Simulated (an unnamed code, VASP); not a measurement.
# One calculation of KC, two programs

```
CELL_PARAMETERS angstrom
3.44001 0.00000 0.00000
0.00000 3.44001 0.00000
0.00000 0.00000 3.44001
ATOMIC_POSITIONS crystal
K 0.50000 0.50000 0.50000
C 0.00000 0.00000 0.00000
```

Change from the starting cell: species swapped into the YMg type (Pm-3m, No. 221).

Alike in both runs: functional PBE; k mesh 5 × 5 × 5; occupations gaussian, width 0.2 eV; no spin polarisation.

The unnamed code relaxed the structure, and its values are those at the end. VASP's run is a single point on that final structure, the one shown.

```csv
,VASP,unnamed code
version,VASP 6.6.1,unnamed code
potentials or method,"VASP PAW PBE potentials, release 64 (K_sv, C), cutoff 600 eV","scalar-relativistic, plane waves, PAW"
valence electrons in the cell,13,13
```

|  | VASP | unnamed code | unnamed code less VASP |
| --- | --- | --- | --- |
| gap on the k mesh at the Fermi level (eV) | none | none | - |
| pressure (GPa) | 0.8 | 0.7 | -0.13 |

A gap of «none» marks a metal or a gap that the smearing closes. With one functional, cell and mesh, what is left measures potentials, basis and numerics.

The k mesh is coarse, so the values compare programs but aren't converged.

Time and hardware:

- unnamed code: 2.3 s of wall time on 1 thread of an Intel Xeon at 2.3 GHz, started by `dft run input.yaml --threads 1 --pin off --max-ram 2560MiB --backend cpu --events-out ev --progress --plain --runs-dir out`.

Each time is that of a single run on a shared host, so it is rough. The unnamed code's time covers its whole relaxation, of 5 steps. The unnamed code was a development build.
